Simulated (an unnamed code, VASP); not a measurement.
**One calculation of Bi, two programs**

File INCAR:

```
SYSTEM = Bi
ALGO = Normal
EDIFF = 1E-6
EDIFFG = -0.005
ENCUT = 600
GGA = PE
IBRION = 2
ISIF = 3
ISMEAR = -1
LASPH = .True.
LCHARG = .False.
LREAL = .False.
LWAVE = .False.
NELM = 100
NSW = 60
PREC = Accurate
SIGMA = 0.05
```

The input KPOINTS:

```
k-points
0
Gamma
  11 11 11
  0 0 0
```

Contents of POSCAR:

```
Bi
1.0
    0.0000000000      3.4199518934      3.4199518934
    3.4199518934      0.0000000000      3.4199518934
    3.4199518934      3.4199518934      0.0000000000
Bi
2
Direct
   -0.1250000000     -0.1250000000     -0.1250000000
    0.1250000000      0.1250000000      0.1250000000
```

Input for the unnamed code:

```yaml
crystal:
  lattice:
    - [0.0, 3.4199518934, 3.4199518934]
    - [3.4199518934, 0.0, 3.4199518934]
    - [3.4199518934, 3.4199518934, 0.0]
  atoms:
    - { symbol: Bi, position: [-0.125, -0.125, -0.125] }
    - { symbol: Bi, position: [0.125, 0.125, 0.125] }
kpoints:
  mp_grid: { grid: [11, 11, 11] }
scf:
  occupations: { method: fermi_dirac, width: 0.05 }
hamiltonian:
  xc: pbe
  pseudopotentials: { kind: paw }
output:
  forces: true
  stress: true
  write_density: true
  write_potential: true
  elf: true
  volumetric_format: npy
relax:
  f_tol: 0.005
  max_steps: 40
  cell: {}
```

Alike in both runs: task relaxation of cell and atoms; functional PBE; k mesh 11 × 11 × 11; occupations fermi-dirac, width 0.05 eV; no spin polarisation.

```csv
,VASP,unnamed code
version,VASP 6.6.1,unnamed code
potentials or method,"VASP PAW PBE potentials, release 64 (Bi_d)","PAW with the unnamed code's default frozen-core files, scalar-relativistic"
plane-wave cutoff (eV),600,420
valence electrons in the cell,30,30
```

```tsv
	VASP	unnamed code	unnamed code less VASP
relaxed volume (Å³/atom)	48.34	48.40	+0.061
relaxed length of the cell vector where the two differ most in proportion (Å)	5.152	5.154	+0.0022
```

Neither program's run includes spin-orbit coupling. Noted on VASP's run: the volume moved by over 15 %.

Time and hardware:

|  | unnamed code | VASP |
| --- | --- | --- |
| wall time | 27 s | not given |
| run on | 1 thread | 1 core |
| processor | Arm Neoverse V1 | Intel Xeon 8259CL |
| launch command | `dft run input.yaml --threads 1 --pin off --max-ram 3072MiB --backend cpu --events-out ev --progress --plain --runs-dir out` | `mpirun -np 1 vasp_std > vasp.out` |

Each time is that of a single run on a shared host, so it is rough. The unnamed code's time covers its whole relaxation, of 5 steps. The unnamed code was a development build. These times show the scale of the cost.
